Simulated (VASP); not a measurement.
# Si (P-4n2) in VASP: notebook, part 2 of 2

VASP 6.6.1. The steps go on from the part before.

### Step 3. Relaxation of cell and atoms, PBE

This run uses another cell than the first one, of 17.65 Å³/atom.

INCAR

```
ALGO     = Normal         # electronic algorithm
EDIFF    = 1E-7           # SCF threshold, eV
EDIFFG   = -0.04          # ionic threshold
ENCUT    = 500            # plane-wave cutoff, eV
GGA      = PE             # functional
GGA_COMPAT= F            
IBRION   = 2              # ionic algorithm
ISIF     = 3              # what is computed and relaxed
ISMEAR   = 0              # smearing method
LASPH    = T              # aspherical terms in the spheres
LCHARG   = F              # write CHGCAR
LREAL    = F              # projectors in reciprocal space
LWAVE    = F              # write WAVECAR
NELM     = 120            # most SCF steps
NELMIN   = 4            
NSW      = 90             # ionic steps
PREC     = Accurate       # precision mode
SIGMA    = 0.1            # smearing width, eV
```

KPOINTS

```
k-points
0
Gamma
  4 4 4
```

POSCAR

```
Si
1.0
    4.7356712900      0.0000000000      0.0000000000
    0.0000000000      4.7356712900      0.0000000000
    0.0000000000      0.0000000000      4.7216851900
Si
6
Direct
    0.1548886100      0.3451113900      0.2500000000
    0.8451113900      0.6548886100      0.2500000000
    0.3451113900      0.8451113900      0.7500000000
    0.6548886100      0.1548886100      0.7500000000
    0.5000000000      0.5000000000      0.0000000000
    0.0000000000      0.0000000000      0.5000000000
```

Potentials or basis: VASP PAW PBE potentials, release 64 (Si).

On the command line:

```
> cat potpaw_PBE.64/Si/POTCAR > POTCAR
> mpirun -np 1 vasp_std > vasp.out
```

OUTCAR:

```text
EDIFF = 1E-7
   EDIFFG = -0.04
   ENCUT = 500
   GGA = PE
   IBRION = 2
   ISIF = 3
   ISMEAR = 0
   LASPH = T
   LREAL = F
   NELM = 120
   NELMIN = 4
   NSW = 90
   PREC = Accurate

 ion  position               nearest neighbor table
   1  0.155  0.345  0.250-   2 2.07   5 2.15   6 2.15
   2  0.845  0.655  0.250-   1 2.07   5 2.15   6 2.15
   3  0.345  0.845  0.750-   4 2.07   5 2.15   6 2.15
   4  0.655  0.155  0.750-   3 2.07   5 2.15   6 2.15
   5  0.500  0.500  0.000-   1 2.15   2 2.15   3 2.15   4 2.15
   6  0.000  0.000  0.500-   1 2.15   2 2.15   3 2.15   4 2.15

  LATTYP: Found a simple tetragonal cell.
 ALAT       =     4.7356712900
 C/A-ratio  =     0.9970466489

  Lattice vectors:

 A1 = (   4.7356712900,   0.0000000000,   0.0000000000)
 A2 = (   0.0000000000,   4.7356712900,   0.0000000000)
 A3 = (   0.0000000000,   0.0000000000,   4.7216851900)

Analysis of symmetry for initial positions (statically):
=====================================================================
 Subroutine PRICEL returns:
 Original cell was already a primitive cell.

 Routine SETGRP: Setting up the symmetry group for a
 simple tetragonal supercell.

 Subroutine GETGRP returns: Found  8 space group operations
 (whereof  4 operations were pure point group operations)
 out of a pool of 16 trial point group operations.

The static configuration has the point symmetry S_4 .
 The point group associated with its full space group is D_2d.

Analysis of symmetry for dynamics (positions and initial velocities):
=====================================================================
 Subroutine PRICEL returns:
 Original cell was already a primitive cell.

 Routine SETGRP: Setting up the symmetry group for a
 simple tetragonal supercell.

 Subroutine GETGRP returns: Found  8 space group operations
 (whereof  4 operations were pure point group operations)
 out of a pool of 16 trial point group operations.

The dynamic configuration has the point symmetry S_4 .
 The point group associated with its full space group is D_2d.

 Subroutine INISYM returns: Found  8 space group operations
 (whereof  4 operations are pure point group operations),
 and found     1 'primitive' translations

----------------------------------------------------------------------------------------

                                     Primitive cell

  volume of cell :     105.8913

  direct lattice vectors                    reciprocal lattice vectors
     4.735671290  0.000000000  0.000000000     0.211163305  0.000000000  0.000000000
     0.000000000  4.735671290  0.000000000     0.000000000  0.211163305  0.000000000
     0.000000000  0.000000000  4.721685190     0.000000000  0.000000000  0.211788791

  length of vectors
     4.735671290  4.735671290  4.721685190     0.211163305  0.211163305  0.211788791

  position of ions in fractional coordinates (direct lattice)
     0.154888610  0.345111390  0.250000000
     0.845111390  0.654888610  0.250000000
     0.345111390  0.845111390  0.750000000
     0.654888610  0.154888610  0.750000000
     0.500000000  0.500000000  0.000000000
     0.000000000  0.000000000  0.500000000

  ion indices of the primitive-cell ions
   primitive index   ion index
                 1           1
                 2           2
                 3           3
                 4           4
[... 20 lines left out ...]

  Shift w.r.t. Gamma in fractional coordinates (k-lattice)
     0.000000000  0.000000000  0.000000000

 Subroutine IBZKPT returns following result:
 ===========================================

 Found     18 irreducible k-points:

 Following reciprocal coordinates:
            Coordinates               Weight
  0.000000  0.000000  0.000000      1.000000
  0.250000  0.000000  0.000000      4.000000
  0.500000  0.000000  0.000000      2.000000
  0.250000  0.250000  0.000000      4.000000
  0.500000  0.250000  0.000000      4.000000
  0.500000  0.500000  0.000000      1.000000
[... 10 lines left out ...]
  0.500000  0.250000  0.500000      4.000000
  0.500000  0.500000  0.500000      1.000000
   k-points           NKPTS =     18   k-points in BZ     NKDIM =     18   number of bands    NBANDS=     16
   number of dos      NEDOS =    301   number of ions     NIONS =      6
   total plane-waves  NPLWV =  46656
   dimension x,y,z NGX =    36 NGY =   36 NGZ =   36
   dimension x,y,z NGXF=    72 NGYF=   72 NGZF=   72
   ions per type =               6
   NGX,Y,Z   is equivalent  to a cutoff of  12.64, 12.64, 12.68 a.u.
   NGXF,Y,Z  is equivalent  to a cutoff of  25.28, 25.28, 25.35 a.u.
 SYSTEM =  unknown system
   PREC   = accura    normal or accurate (medium, high low for compatibility)
   ISTART =      0    job   : 0-new  1-cont  2-samecut
   ICHARG =      2    charge: 1-file 2-atom 10-const
   ISPIN  =      1    spin polarized calculation?
   LNONCOLLINEAR =      F non collinear calculations
   LSORBIT =      F    spin-orbit coupling
   LASPH  =      T    aspherical Exc in radial PAW
   ENCUT  =  500.0 eV  36.75 Ry    6.06 a.u.   8.63  8.63  8.61*2*pi/ulx,y,z
   NELM   =    120;   NELMIN=  4; NELMDL= -5     # of ELM steps
   EDIFF  = 0.1E-06   stopping-criterion for ELM
   LREAL  =      F    real-space projection
   EDIFFG = -.4E-01   stopping-criterion for IOM
   NSW    =     90    number of steps for IOM
   IBRION =      2    ionic relax: 0-MD 1-quasi-New 2-CG
   NFREE  =      1    steps in history (QN), initial steepest desc. (CG)
   ISIF   =      3    stress and relaxation
   ISYM   =      2    0-nonsym 1-usesym 2-fastsym
   POTIM  = 0.5000    time-step for ionic-motion
   TEBEG  =    0.0;   TEEND  =   0.0 temperature during run
   PSTRESS=    0.0 pullay stress
   NELECT =      24.0000    total number of electrons
   NUPDOWN=      -1.0000    fix difference up-down
   EMIN   =  10.00;   EMAX   =-10.00  energy-range for DOS
   EFERMI =   0.00;   METHOD = LEGACY
   ISMEAR =     0;   SIGMA  =   0.10  broadening in eV -4-tet -1-fermi 0-gaus
   EFERMI_NEDOS =   21; number of points for ismear=-14 and -15
   IALGO  =     38    algorithm
   IMIX   =      4    mixing-type and parameters
     AMIX     =   0.40;   BMIX     =  1.00
     AMIX_MAG =   1.60;   BMIX_MAG =  1.00
  volume/ion in A,a.u.               =      17.65       119.10
  Fermi-wavevector in a.u.,A,eV,Ry     =   0.998141  1.886213 13.555285  0.996285
  Thomas-Fermi vector in A             =   2.130344
   LORBIT       =      0    0 simple, 1 ext, 2 COOP (PROOUT), +10 PAW based schemes
   GGA     = PE    functional components
   LHFCALC =     F    Hartree Fock is set to
   AEXX    =    0.0000 exact exchange contribution
   IVDW    =     0    specifies the selected vdW correction
   LEPSILON=     F    determine dielectric tensor
   LRPA    =     F    only Hartree local field effects (RPA)
 conjugate gradient relaxation of ions
 non-spin polarized calculation
 Gauss-broadening in eV      SIGMA  =   0.10
  energy-cutoff  :      500.00
  volume of cell :      105.89
 maximum number of plane-waves:      2722
 NGX is ok and might be reduce to    36

--------------------------------------- Ionic step        1  -------------------------------------------

 number of electron      23.9999998 magnetization

 Free energy of the ion-electron system (eV)
  ---------------------------------------------------
  ext. energy  EPLUGINS =         0.00000000
  ---------------------------------------------------
  free energy    TOTEN  =       -25.95752104 eV

  energy without entropy =      -25.93355526  energy(sigma->0) =      -25.94553815

------------------------ aborting loop because EDIFF is reached ----------------------------------------

  FORCE on cell =-STRESS in cart. coord.  units (eV):
  Direction    XX          YY          ZZ          XY          YZ          ZX
  --------------------------------------------------------------------------------------
  -------------------------------------------------------------------------------------
  Total       24.9789545     24.9789545     11.7753908      0.0000000      0.0000000      0.0000000
  in kB      377.9416129    377.9416129    178.1663910      0.0000000      0.0000000      0.0000000
  external PRESSURE =     311.3498723 kB  Pullay stress =       0.0000000 kB
[... 790 lines left out ...]
      3      -2.3233      2.00000
      4      -2.2337      2.00000
      5      -0.4429      2.00000
      6       1.1898      2.00000
[... 8 lines left out ...]
     15       7.8848      0.00000
     16       8.6033      0.00000

[... ionic steps 4 to 18 ...]

--------------------------------------- Ionic step       19  -------------------------------------------

 number of electron      23.9999994 magnetization

------------------------ aborting loop because EDIFF is reached ----------------------------------------
[... 75 lines left out ...]
--------------------------------------- Ionic step       21  -------------------------------------------

 number of electron      23.9999996 magnetization

 Free energy of the ion-electron system (eV)
  ---------------------------------------------------
  ext. energy  EPLUGINS =         0.00000000
  ---------------------------------------------------
  free energy    TOTEN  =       -30.19523166 eV

  energy without entropy =      -30.18930256  energy(sigma->0) =      -30.19226711

 E-fermi :   7.9755     XC(G=0): -10.4490

 val. band max:        7.9288706424   @ k =   0.5000   0.2500   0.2500
 cond. band min:       8.1579676117   @ k =   0.2500   0.0000   0.2500
 fundamental gap:      0.2290969693
 Fermi energy:         7.9754770719
[... 373 lines left out ...]
  FREE ENERGIE OF THE ION-ELECTRON SYSTEM (eV)
  ---------------------------------------------------
  free  energy   TOTEN  =       -30.1952316636 eV

  energy  without entropy=      -30.1893025573  energy(sigma->0) =      -30.19226711

 reached required accuracy - stopping structural energy minimisation
```

Wall time 7.5 min (1 thread of Intel Xeon 8481C, shared host); peak memory 0.2 GiB.

Results:

* Free energy: -30.1952 eV
* Relaxed volume: 16.74 Å³/atom
* Relaxed cell: a = 5.900 Å, b = 5.900 Å, c = 2.885 Å, α = 90.00°, β = 90.00°, γ = 90.00°
* Space group after relaxing (to 0.1 Å): P-4n2 (No. 118)
* Energy gained by relaxing: 706.3 meV/atom
* Ionic steps: 21
* Pressure after relaxing: 0.0 GPa
* Largest force after relaxing: 0.006 eV/Å
* Band gap on the k mesh: zero (bands 12 and 13 overlap by 5.02 eV)

Forces in eV/Å, atoms in the order of the input:
```
Si  -0.004  0.004  0.000
Si   0.004 -0.004  0.000
Si   0.004  0.004  0.000
Si  -0.004 -0.004  0.000
Si   0.000  0.000  0.000
Si   0.000  0.000  0.000
```

The path:
```
step  energy change (eV)  largest force (eV/Å)  pressure (GPa)  volume (Å³)
   1              0.0000                2.3921           31.13       105.89
   2             -0.9292                1.1087           -9.41       167.15
   3             -2.4911                0.7976            0.02       133.42
   4             -2.4929                0.7759            0.36       132.83
   5             -2.4932                0.7537            0.71       132.25
   6             -2.5888                0.3843           -0.37       134.19
   7             -2.6237                0.0110           -1.26       136.08
   8             -2.6810                0.1362           -0.28       133.15
   9             -2.7489                0.5150            2.22       126.63
  10             -2.7704                0.4842            2.09       126.27
  11             -2.8265                0.3900            1.67       125.11
  12             -2.9158                0.1005            0.70       122.49
  13             -3.2126                0.2519           -0.88       116.02
  14             -4.0565                0.1606            1.07        97.85
  15             -3.6520                0.2632           -1.74       110.59
  16             -4.2083                0.1175           -2.16       103.31
  17             -4.2241                0.0941           -1.71       101.88
  18             -4.2233                0.1059           -1.96       102.58
  19             -4.2354                0.0189            0.65        99.93
  20             -4.2367                0.0128           -0.01       100.56
  21             -4.2377                0.0055            0.01       100.42
```

Final structure:
```
Si
1.0
     5.90004    0.00000    0.00000
     0.00000    5.90004    0.00000
     0.00000    0.00000    2.88478
Si
6
Direct
  0.14034 0.35966 0.25000
  0.85966 0.64034 0.25000
  0.35966 0.85966 0.75000
  0.64034 0.14034 0.75000
  0.50000 0.50000 0.00000
  0.00000 0.00000 0.50000
```

Caveat: a cell axis changed by over 15 % at a fixed basis, so the end point is rough.

### Step 4. Single point, PBE

This run uses another cell than the first one, of 17.65 Å³/atom.

INCAR

```
  ALGO = Normal
  EDIFF = 1E-6
  ENCUT = 500
  GGA = PE
  GGA_COMPAT = F
  ISIF = 2
  ISMEAR = 0
  LASPH = T
  LCHARG = F
  LREAL = F
  LWAVE = F
  NBANDS = 21
  NELM = 120
  PREC = Accurate
  SIGMA = 0.1
```

KPOINTS is that of step 3.

POSCAR is that of step 3.

On the command line:

```
> cat potpaw_PBE.64/Si/POTCAR > POTCAR
> mpirun -np 1 vasp_std > vasp.out
```

Wall time 28 s (1 thread of Intel Xeon 8481C, shared host); peak memory 0.2 GiB.

Results (log left out):

| Property | Result |
| --- | --- |
| Free energy | -25.9575 eV |
| Pressure | 31.1 GPa |
| Largest force | 2.392 eV/Å |
| Band gap on the k mesh | zero (bands 12 and 13 overlap by 1.80 eV) |

Forces in eV/Å, atoms in the order of the input:
```
Si   1.691 -1.691  0.000
Si  -1.691  1.691  0.000
Si  -1.691 -1.691  0.000
Si   1.691  1.691  0.000
Si   0.000  0.000  0.000
Si   0.000  0.000  0.000
```

Stress tensor (GPa, compression positive):
```
37.80  0.00  0.00
 0.00 37.80  0.00
 0.00  0.00 17.82
```

Levels at points of the mesh, in eV from the Fermi level:
| k point | band 8 | band 9 | band 10 | band 11 | band 12 | band 13 | band 14 | band 15 | band 16 | band 17 |
| --- | --- | --- | --- | --- | --- | --- | --- | --- | --- | --- |
| (0.00, 0.00, 0.00) | -3.42 | -3.37 | -3.37 | -2.61 | 0.42 | 0.42 | 0.44 | 1.52 | 1.99 | 3.38 |
| (0.50, 0.00, 0.00) | -4.32 | -2.53 | -2.53 | -0.37 | -0.37 | 1.11 | 1.11 | 2.37 | 2.37 | 2.70 |
| (0.50, 0.50, 0.00) | -3.83 | -2.60 | -2.60 | -1.74 | -1.74 | 1.63 | 1.63 | 3.11 | 3.11 | 3.83 |
| (0.00, 0.00, 0.50) | -4.41 | -3.81 | -3.81 | -0.31 | -0.31 | 0.77 | 0.77 | 2.12 | 2.12 | 2.91 |
| (0.50, 0.00, 0.50) | -4.13 | -2.89 | -2.89 | -1.55 | -1.55 | 1.22 | 1.22 | 3.18 | 3.18 | 4.60 |
| (0.50, 0.50, 0.50) | -5.74 | -0.53 | -0.53 | 0.84 | 1.71 | 1.71 | 3.09 | 3.59 | 3.92 | 3.92 |

Caveat: the stress differs along the axes, from 18 to 38 GPa; forces of over 1 eV/Å act on the atoms, so gaps and moduli don't describe the material at rest.

### Step 5. The runs side by side

| task | cell | k mesh | gap on the mesh (eV) | pressure (GPa) | relaxed volume (Å³/atom) | largest force (eV/Å) |
| --- | --- | --- | --- | --- | --- | --- |
| relaxation of cell and atoms | relaxed from a = 5.905, b = 5.905, c = 2.882 Å, 6 atoms, atomic positions A | 4 × 4 × 6 | none | 0.2 | 16.35 | 0.01 |
| relaxation of cell and atoms | relaxed from a = 4.736, b = 4.736, c = 4.722 Å, 6 atoms, atomic positions B | 4 × 4 × 4 | none | 0.0 | 16.74 | 0.01 |
| single point | a = 4.736, b = 4.736, c = 4.722 Å, 6 atoms, atomic positions B | 4 × 4 × 4 | none | 31.1 | - | 2.39 |

Alike in all rows: level PBE; potentials or basis VASP PAW PBE potentials, release 64 (Si); no spin polarisation; cutoff (eV) 500; smearing gaussian 0.1 eV.

Caveats: some runs use coarse meshes; a cell axis changed by over 15 % at a fixed basis, so the end point is rough (at least some runs); the stress differs along the axes, from 18 to 38 GPa (at least some runs); forces of over 1 eV/Å act on the atoms, so gaps and moduli don't describe the material at rest (at least some runs).

Absolute energies hang on the potentials; compare differences alone.

The gap in the log of VASP goes by the Fermi energy; the results here count the filled bands.